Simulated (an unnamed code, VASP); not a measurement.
Two plane-wave programs on NbH

The input INCAR:

```
SYSTEM = NbH
PREC = Accurate
ENCUT = 600
EDIFF = 1E-6
ISMEAR = 0
SIGMA = 0.1
LREAL = .FALSE.
LASPH = .TRUE.
NELM = 100
ALGO = Normal
ISIF = 3
LWAVE = .FALSE.
LCHARG = .FALSE.
GGA = PE
IBRION = 2
NSW = 90
EDIFFG = -0.04
```

The input KPOINTS:

```
regular mesh
0
G
  6 6 6
  0 0 0
```

Contents of POSCAR:

```
NbH
1.0
    2.9435456103      0.0000000000      0.0000000000
   -1.4717728051      2.5491852757      0.0000000000
    0.0000000000      0.0000000000      2.8393714454
Nb H
1 1
Direct
    0.6666666667      0.3333333333      0.5000000000
    0.3333333333      0.6666666667      0.0000000000
```

Input for the unnamed code:

```yaml
crystal:
  lattice:
    - [2.9435456103, 0.0, 0.0]
    - [-1.4717728051, 2.5491852757, 0.0]
    - [0.0, 0.0, 2.8393714454]
  atoms:
    - { symbol: Nb, position: [0.6666666667, 0.3333333333, 0.5] }
    - { symbol: H, position: [0.3333333333, 0.6666666667, 0.0] }
basis:
  ecutwfc: 420
kpoints:
  mp_grid: { grid: [6, 6, 6] }
hamiltonian:
  xc: pbe
scf:
  occupations: { method: gaussian, width: 0.1 }
  lower_state_search: "off"
output:
  forces: true
  stress: true
  eigenvalues: true
relax:
  adjacent_minimum: "off"
  f_tol: 0.04
  max_steps: 70
  cell: { stress_tol: 0.4 }
```

Alike in both runs: task relaxation of cell and atoms; functional PBE; k mesh 6 × 6 × 6; occupations gaussian, width 0.1 eV; no spin polarisation.

```csv
,VASP,unnamed code
version,VASP 6.6.1,unnamed code
potentials or method,"VASP PAW PBE potentials, release 64 (Nb_sv, H)","scalar-relativistic, plane waves, PAW"
plane-wave cutoff (eV),600,420
valence electrons in the cell,14,14
```

|  | VASP | unnamed code | unnamed code less VASP |
| --- | --- | --- | --- |
| gap on the k mesh at the Fermi level, each at its own relaxed structure (eV) | none | none | - |
| relaxed volume (Å³/atom) | 10.47 | 10.45 | -0.015 |
| relaxed length of the cell vector where the two differ most in proportion (Å) | 2.971 | 2.970 | -0.0018 |

A gap of «none» marks a metal or a gap that the smearing closes.

The k mesh is coarse, so the values compare programs but aren't converged.

Cost of the runs:

|  | unnamed code | VASP |
| --- | --- | --- |
| wall time | 4.5 s | not given |
| run on | 1 thread | 1 core |
| processor | Arm Neoverse V2 | Intel Xeon 6975P-C (Granite Rapids) |
| launch command | `dft run input.yaml --threads 1 --pin off --max-ram 2560MiB --backend cpu --events-out ev --progress --plain --runs-dir out` | `mpirun -np 1 vasp_std > vasp.out` |

Each time is that of a single run on a host shared with other jobs, which can slow it. The unnamed code's time covers its whole relaxation, of 6 steps. The unnamed code was a development build. These times show the scale of the cost.
